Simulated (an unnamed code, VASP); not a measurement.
**Two plane-wave programs on CaGeH4**

```
Ca Ge H
1.0
     4.98951    0.00000    0.00000
     0.00000    4.98951    0.00000
     0.00000    0.00000    5.58675
Ca Ge H
2 2 8
Direct
  0.00000 0.00000 0.00000
  0.50000 0.50000 0.00000
  0.00000 0.00000 0.50000
  0.50000 0.50000 0.50000
  0.28569 0.78569 0.28004
  0.21431 0.28569 0.28004
  0.71431 0.21431 0.28004
  0.78569 0.71431 0.28004
  0.28569 0.21431 0.71996
  0.21431 0.71431 0.71996
  0.71431 0.78569 0.71996
  0.78569 0.28569 0.71996
```

Alike in both runs: functional PBE; k mesh 4 × 4 × 4; occupations gaussian, width 0.1 eV; no spin polarisation.

The unnamed code relaxed the structure, and its values are those at the end. VASP's run is a single point on that final structure, the one shown.

|  | VASP | unnamed code |
| --- | --- | --- |
| version | VASP 6.6.1 | unnamed code |
| potentials or method | VASP PAW PBE potentials, release 64 (Ca_sv, Ge_d, H) | scalar-relativistic, plane waves, PAW |
| plane-wave cutoff (eV) | 500 | 420 |
| valence electrons in the cell | 56 | 56 |

|  | VASP | unnamed code | unnamed code less VASP |
| --- | --- | --- | --- |
| gap on the k mesh at the Fermi level (eV) | none | none | - |
| pressure (GPa) | -0.1 | -0.1 | +0.03 |
| rms of the force components (eV/Å) | 0.004 | 0.003 | -0.0007 |

A gap of «none» marks a metal or a gap that the smearing closes.

Run times:

|  | unnamed code | VASP |
| --- | --- | --- |
| wall time | 41 s | not given |
| run on | 1 thread | 1 core |
| processor | Arm Neoverse V2 | Intel Xeon 6975P-C (Granite Rapids) |
| launch command | `dft run input.yaml --threads 1 --pin off --max-ram 2560MiB --backend cpu --events-out ev --progress --plain --runs-dir out` | `mpirun -np 1 vasp_std > vasp.out` |

Each run was timed once on a host shared with other jobs, which can slow it. The unnamed code's time covers its whole relaxation, of 7 steps. The unnamed code was a development build.
